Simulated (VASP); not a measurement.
Input of a VASP 6.6.1 run:

The input INCAR:

```
SYSTEM = I
PREC = Accurate
ENCUT = 500
EDIFF = 1E-6
ISMEAR = -1
SIGMA = 0.15
LREAL = .FALSE.
LASPH = .TRUE.
NELM = 120
ALGO = Normal
ISIF = 2
LWAVE = .FALSE.
LCHARG = .TRUE.
GGA = PS
LELF = .TRUE.
LVHAR = .TRUE.
NBANDS = 10
GGA_COMPAT = .FALSE.
```

The input KPOINTS:

```
Automatic mesh
0
G
  8 8 11
  0 0 0
```

File POSCAR:

```
I
1.0
    2.5383470000     -3.7066250000      0.0000000000
    2.5383470000      3.7066250000      0.0000000000
   -1.6208750000      0.0000000000      2.3810980000
I
1
Direct
    0.5000000000      0.5000000000      0.5000000000
```

Potentials or basis: VASP PAW PBE potentials, release 64 (I).

Run with:

```bash
$ cat potpaw_PBE.64/I/POTCAR > POTCAR
$ mpirun -np 1 vasp_std > vasp.out
```

Question: Estimate the band gap on the k mesh.

Answer: Zero (an odd number of electrons rules out a gap without spin polarisation).

Question: What does it give for the pressure?

Answer: 0.0 GPa.

Stress tensor (GPa, compression positive):
```
-0.14  0.00 -0.85
 0.00 -0.32  0.00
-0.85  0.00  0.53
```

Caveat: the PAW data sets were made with another functional, which shifts forces and pressure a little; spin-orbit coupling is left out, which moves the levels of the heavy elements; an odd number of electrons without spin polarisation forces a metal; a magnetic or distorted state may lie lower.

Timing: the PBEsol single point behind this needed 45 s of wall time on one MPI rank of Intel Xeon 8481C. The host was shared with other jobs.
